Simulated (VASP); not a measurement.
# HgH3 (Pm-3m) in VASP: relaxation of the atoms with PBE

Aim: the relaxation of the atoms of HgH3 with PBE.

All numbers are computed with VASP 6.6.1; they aren't measurements. Logs are shortened: lines on timing, memory, paths and dates and some standing lists are left out, and cuts for length are marked.

**1. The cell of the first run**

It takes space group Pm-3m (No. 221, cubic). Conventional cell: a = 7.238 Å, b = 7.238 Å, c = 7.238 Å, α = 90.00°, β = 90.00°, γ = 90.00°. Hg (site symmetry m-3m) has 12 H at 3.24 to 4.00 Å within 4.3 Å. Within 1.0 Å of H (site symmetry 4mm) lie 1 H at 0.76 Å.

**2. Relaxation of the atoms, PBE (47.40 Å³/atom)**

Input file INCAR:

```
SYSTEM = HgH3
PREC = Accurate
ENCUT = 520
EDIFF = 1E-6
ISMEAR = 0
SIGMA = 0.02
LREAL = .FALSE.
LASPH = .TRUE.
NELM = 80
ALGO = Normal
ISIF = 2
LWAVE = .FALSE.
LCHARG = .FALSE.
GGA = PE
IBRION = 2
NSW = 50
EDIFFG = -0.01
```

Input file KPOINTS:

```
Automatic mesh
0
G
  4 4 4
  0 0 0
```

Input file POSCAR:

```
HgH3
1.0
    7.2378158013      0.0000000000      0.0000000000
    0.0000000000      7.2378158013      0.0000000000
    0.0000000000      0.0000000000      7.2378158013
Hg H
2 6
Direct
    0.5000000000      0.5000000000      0.5000000000
    0.0000000000      0.0000000000      0.0000000000
    0.0524889845      0.5000000000      0.5000000000
    0.9475110155      0.5000000000      0.5000000000
    0.5000000000      0.0524889845      0.5000000000
    0.5000000000      0.9475110155      0.5000000000
    0.5000000000      0.5000000000      0.0524889845
    0.5000000000      0.5000000000      0.9475110155
```

Potentials or basis: VASP PAW PBE potentials, release 64 (Hg, H).

Launch:

```sh
cat potpaw_PBE.64/Hg/POTCAR potpaw_PBE.64/H/POTCAR > POTCAR
mpirun -np 1 vasp_std > vasp.out
```

OUTCAR:

```text
SYSTEM = HgH3
   PREC = Accurate
   ENCUT = 520
   EDIFF = 1E-6
   ISMEAR = 0
   LREAL = .FALSE.
   LASPH = .TRUE.
   NELM = 80
   ISIF = 2
   GGA = PE
   IBRION = 2
   NSW = 50
   EDIFFG = -0.01

 ion  position               nearest neighbor table
   1  0.500  0.500  0.500-
   2  0.000  0.000  0.000-
   3  0.052  0.500  0.500-   4 0.76
   4  0.948  0.500  0.500-   3 0.76
   5  0.500  0.052  0.500-   6 0.76
   6  0.500  0.948  0.500-   5 0.76
   7  0.500  0.500  0.052-   8 0.76
   8  0.500  0.500  0.948-   7 0.76

  LATTYP: Found a simple cubic cell.
 ALAT       =     7.2378158013

  Lattice vectors:

 A1 = (   7.2378158013,   0.0000000000,   0.0000000000)
 A2 = (   0.0000000000,   7.2378158013,   0.0000000000)
 A3 = (   0.0000000000,   0.0000000000,   7.2378158013)

Analysis of symmetry for initial positions (statically):
=====================================================================
 Subroutine PRICEL returns:
 Original cell was already a primitive cell.

 Routine SETGRP: Setting up the symmetry group for a
 simple cubic supercell.

 Subroutine GETGRP returns: Found 48 space group operations
 (whereof 48 operations were pure point group operations)
 out of a pool of 48 trial point group operations.

The static configuration has the point symmetry O_h .

Analysis of symmetry for dynamics (positions and initial velocities):
=====================================================================
 Subroutine PRICEL returns:
 Original cell was already a primitive cell.

 Routine SETGRP: Setting up the symmetry group for a
 simple cubic supercell.

 Subroutine GETGRP returns: Found 48 space group operations
 (whereof 48 operations were pure point group operations)
 out of a pool of 48 trial point group operations.

The dynamic configuration has the point symmetry O_h .

 Subroutine INISYM returns: Found 48 space group operations
 (whereof 48 operations are pure point group operations),
 and found     1 'primitive' translations

----------------------------------------------------------------------------------------

                                     Primitive cell

  volume of cell :     379.1601

  direct lattice vectors                    reciprocal lattice vectors
     7.237815801  0.000000000  0.000000000     0.138163229  0.000000000  0.000000000
     0.000000000  7.237815801  0.000000000     0.000000000  0.138163229  0.000000000
     0.000000000  0.000000000  7.237815801     0.000000000  0.000000000  0.138163229

  length of vectors
     7.237815801  7.237815801  7.237815801     0.138163229  0.138163229  0.138163229

  position of ions in fractional coordinates (direct lattice)
     0.500000000  0.500000000  0.500000000
     0.000000000  0.000000000  0.000000000
     0.052488985  0.500000000  0.500000000
     0.947511015  0.500000000  0.500000000
     0.500000000  0.052488985  0.500000000
     0.500000000  0.947511015  0.500000000
     0.500000000  0.500000000  0.052488985
     0.500000000  0.500000000  0.947511015

  ion indices of the primitive-cell ions
   primitive index   ion index
                 1           1
                 2           2
                 3           3
                 4           4
                 5           5
                 6           6
                 7           7
                 8           8

----------------------------------------------------------------------------------------

 KPOINTS: Automatic mesh

Automatic generation of k-mesh.
 Grid dimensions read from file:
 generate k-points for:    4    4    4

 Generating k-lattice:

  Cartesian coordinates                     Fractional coordinates (reciprocal lattice)
     0.034540807  0.000000000  0.000000000     0.250000000  0.000000000  0.000000000
     0.000000000  0.034540807  0.000000000     0.000000000  0.250000000  0.000000000
     0.000000000  0.000000000  0.034540807     0.000000000  0.000000000  0.250000000

  Length of vectors
     0.034540807  0.034540807  0.034540807

  Shift w.r.t. Gamma in fractional coordinates (k-lattice)
     0.000000000  0.000000000  0.000000000

 Subroutine IBZKPT returns following result:
 ===========================================

 Found     10 irreducible k-points:

 Following reciprocal coordinates:
            Coordinates               Weight
  0.000000  0.000000  0.000000      1.000000
  0.250000  0.000000  0.000000      6.000000
  0.500000  0.000000  0.000000      3.000000
  0.250000  0.250000  0.000000     12.000000
  0.500000  0.250000  0.000000     12.000000
  0.500000  0.500000  0.000000      3.000000
  0.250000  0.250000  0.250000      8.000000
  0.500000  0.250000  0.250000     12.000000
  0.500000  0.500000  0.250000      6.000000
  0.500000  0.500000  0.500000      1.000000
   k-points           NKPTS =     10   k-points in BZ     NKDIM =     10   number of bands    NBANDS=     20
   number of dos      NEDOS =    301   number of ions     NIONS =      8
   total plane-waves  NPLWV = 157464
   dimension x,y,z NGX =    54 NGY =   54 NGZ =   54
   dimension x,y,z NGXF=   108 NGYF=  108 NGZF=  108
   ions per type =               2   6
   NGX,Y,Z   is equivalent  to a cutoff of  12.40, 12.40, 12.40 a.u.
   NGXF,Y,Z  is equivalent  to a cutoff of  24.81, 24.81, 24.81 a.u.
 SYSTEM =  HgH3
   PREC   = accura    normal or accurate (medium, high low for compatibility)
   ISTART =      0    job   : 0-new  1-cont  2-samecut
   ICHARG =      2    charge: 1-file 2-atom 10-const
   ISPIN  =      1    spin polarized calculation?
   LNONCOLLINEAR =      F non collinear calculations
   LSORBIT =      F    spin-orbit coupling
   LASPH  =      T    aspherical Exc in radial PAW
   ENCUT  =  520.0 eV  38.22 Ry    6.18 a.u.  13.46 13.46 13.46*2*pi/ulx,y,z
   NELM   =     80;   NELMIN=  2; NELMDL= -5     # of ELM steps
   EDIFF  = 0.1E-05   stopping-criterion for ELM
   LREAL  =      F    real-space projection
   EDIFFG = -.1E-01   stopping-criterion for IOM
   NSW    =     50    number of steps for IOM
   IBRION =      2    ionic relax: 0-MD 1-quasi-New 2-CG
   NFREE  =      1    steps in history (QN), initial steepest desc. (CG)
   ISIF   =      2    stress and relaxation
   ISYM   =      2    0-nonsym 1-usesym 2-fastsym
   POTIM  = 0.5000    time-step for ionic-motion
   TEBEG  =    0.0;   TEEND  =   0.0 temperature during run
   PSTRESS=    0.0 pullay stress
   NELECT =      30.0000    total number of electrons
   NUPDOWN=      -1.0000    fix difference up-down
   EMIN   =  10.00;   EMAX   =-10.00  energy-range for DOS
   EFERMI =   0.00;   METHOD = LEGACY
   ISMEAR =     0;   SIGMA  =   0.02  broadening in eV -4-tet -1-fermi 0-gaus
   EFERMI_NEDOS =   21; number of points for ismear=-14 and -15
   IALGO  =     38    algorithm
   IMIX   =      4    mixing-type and parameters
     AMIX     =   0.40;   BMIX     =  1.00
     AMIX_MAG =   1.60;   BMIX_MAG =  1.00
  volume/ion in A,a.u.               =      47.40       319.84
  Fermi-wavevector in a.u.,A,eV,Ry     =   0.702815  1.328128  6.720584  0.493949
  Thomas-Fermi vector in A             =   1.787617
   LORBIT       =      0    0 simple, 1 ext, 2 COOP (PROOUT), +10 PAW based schemes
   GGA     = PE    functional components
   LHFCALC =     F    Hartree Fock is set to
   AEXX    =    0.0000 exact exchange contribution
   IVDW    =     0    specifies the selected vdW correction
   LEPSILON=     F    determine dielectric tensor
   LRPA    =     F    only Hartree local field effects (RPA)
 conjugate gradient relaxation of ions
 non-spin polarized calculation
 Gauss-broadening in eV      SIGMA  =   0.02
  energy-cutoff  :      520.00
  volume of cell :      379.16
 maximum number of plane-waves:     10251
 NGX is ok and might be reduce to    54

--------------------------------------- Ionic step        1  -------------------------------------------

 number of electron      30.0000001 magnetization

 Free energy of the ion-electron system (eV)
  ---------------------------------------------------
  ext. energy  EPLUGINS =         0.00000000
  ---------------------------------------------------
  free energy    TOTEN  =       -20.40379450 eV

  energy without entropy =      -20.40379450  energy(sigma->0) =      -20.40379450

------------------------ aborting loop because EDIFF is reached ----------------------------------------

  FORCE on cell =-STRESS in cart. coord.  units (eV):
  Direction    XX          YY          ZZ          XY          YZ          ZX
  --------------------------------------------------------------------------------------
  -------------------------------------------------------------------------------------
  Total       -0.3026604     -0.3026604     -0.3026604     -0.0000000     -0.0000000      0.0000000
  in kB       -1.2789207     -1.2789207     -1.2789207     -0.0000000     -0.0000000      0.0000000
  external PRESSURE =      -1.2789207 kB  Pullay stress =       0.0000000 kB

 VOLUME and BASIS-vectors are now :
 -----------------------------------------------------------------------------
  energy-cutoff  :      520.00
  volume of cell :      379.16
      direct lattice vectors                 reciprocal lattice vectors
     7.237815801  0.000000000  0.000000000     0.138163229  0.000000000  0.000000000
     0.000000000  7.237815801  0.000000000     0.000000000  0.138163229  0.000000000
     0.000000000  0.000000000  7.237815801     0.000000000  0.000000000  0.138163229
[... 43 lines left out ...]
 POSITION                                       TOTAL-FORCE (eV/Angst)
 -----------------------------------------------------------------------------------
      3.61891      3.61891      3.61891         0.000000      0.000000      0.000000
      0.00000      0.00000      0.00000         0.000000      0.000000      0.000000
      0.36706      3.61891      3.61891         0.631678      0.000000      0.000000
      6.87075      3.61891      3.61891        -0.631678     -0.000000      0.000000
      3.61891      0.36706      3.61891         0.000000      0.631678      0.000000
      3.61891      6.87075      3.61891        -0.000000     -0.631678      0.000000
      3.61891      3.61891      0.36706        -0.000000     -0.000000      0.631678
      3.61891      3.61891      6.87075         0.000000      0.000000     -0.631678
 -----------------------------------------------------------------------------------
    total drift:                                0.000000      0.000000      0.000000

  FREE ENERGIE OF THE ION-ELECTRON SYSTEM (eV)
  ---------------------------------------------------
  free  energy   TOTEN  =       -20.3906618700 eV

  energy  without entropy=      -20.3906618700  energy(sigma->0) =      -20.39066187

--------------------------------------- Ionic step        3  -------------------------------------------

 number of electron      30.0000002 magnetization

 Free energy of the ion-electron system (eV)
  ---------------------------------------------------
  ext. energy  EPLUGINS =         0.00000000
  ---------------------------------------------------
  free energy    TOTEN  =       -20.40704388 eV

  energy without entropy =      -20.40704388  energy(sigma->0) =      -20.40704388

 E-fermi :  -5.5260     XC(G=0):  -4.0187

 val. band max:       -5.6283581598   @ k =   0.0000   0.0000   0.0000
 cond. band min:      -0.7348014356   @ k =   0.0000   0.0000   0.0000
 fundamental gap:      4.8935567242
 Fermi energy:        -5.5259607316

 k-point     1 :       0.0000    0.0000    0.0000
  band No.  band energies     occupation
      1      -9.4504      2.00000
      2      -9.4293      2.00000
      3      -9.4293      2.00000
      4      -8.9657      2.00000
      5      -8.9657      2.00000
      6      -8.9657      2.00000
[... 12 lines left out ...]
     19       0.5948      0.00000
     20       0.5948      0.00000
[... 227 lines left out ...]
 POSITION                                       TOTAL-FORCE (eV/Angst)
 -----------------------------------------------------------------------------------
      3.61891      3.61891      3.61891         0.000000      0.000000      0.000000
      0.00000      0.00000      0.00000         0.000000      0.000000      0.000000
      0.37587      3.61891      3.61891        -0.000060      0.000000     -0.000000
      6.86195      3.61891      3.61891         0.000060     -0.000000     -0.000000
      3.61891      0.37587      3.61891        -0.000000     -0.000060      0.000000
      3.61891      6.86195      3.61891         0.000000      0.000060     -0.000000
      3.61891      3.61891      0.37587        -0.000000     -0.000000     -0.000060
      3.61891      3.61891      6.86195         0.000000      0.000000      0.000060
 -----------------------------------------------------------------------------------
    total drift:                                0.000000      0.000000      0.000000

  FREE ENERGIE OF THE ION-ELECTRON SYSTEM (eV)
  ---------------------------------------------------
  free  energy   TOTEN  =       -20.4070438835 eV

  energy  without entropy=      -20.4070438835  energy(sigma->0) =      -20.40704388

 reached required accuracy - stopping structural energy minimisation
```

It took 2.3 min on 1 thread of Intel Xeon 8481C, shared host; peak memory 0.45 GiB.

What came out:

| Property | Result |
| --- | --- |
| Free energy | -20.4070 eV |
| Energy gained by relaxing | 0.4 meV/atom |
| Ionic steps | 3 |
| Pressure after relaxing | 0.0 GPa |
| Band gap on the k mesh | 4.89 eV |

Step by step:
```
step  energy change (eV)  largest force (eV/Å)  pressure (GPa)
   1              0.0000                0.2662           -0.13
   2              0.0131                0.6317            0.16
   3             -0.0032                0.0001           -0.04
```

Final structure:
```cif
data_structure
_symmetry_space_group_name_H-M 'P 1'
_symmetry_Int_Tables_number 1
_cell_length_a 7.2378
_cell_length_b 7.2378
_cell_length_c 7.2378
_cell_angle_alpha 90.000
_cell_angle_beta 90.000
_cell_angle_gamma 90.000
_cell_volume 379.16
loop_
_atom_site_label
_atom_site_type_symbol
_atom_site_fract_x
_atom_site_fract_y
_atom_site_fract_z
_atom_site_occupancy
Hg1 Hg 0.50000 0.50000 0.50000 1
Hg2 Hg 0.00000 0.00000 0.00000 1
H1 H 0.05193 0.50000 0.50000 1
H2 H 0.94807 0.50000 0.50000 1
H3 H 0.50000 0.05193 0.50000 1
H4 H 0.50000 0.94807 0.50000 1
H5 H 0.50000 0.50000 0.05193 1
H6 H 0.50000 0.50000 0.94807 1
```

Caveat: spin-orbit coupling is left out, which moves the levels of the heavy elements. A k mesh can miss the band edges.
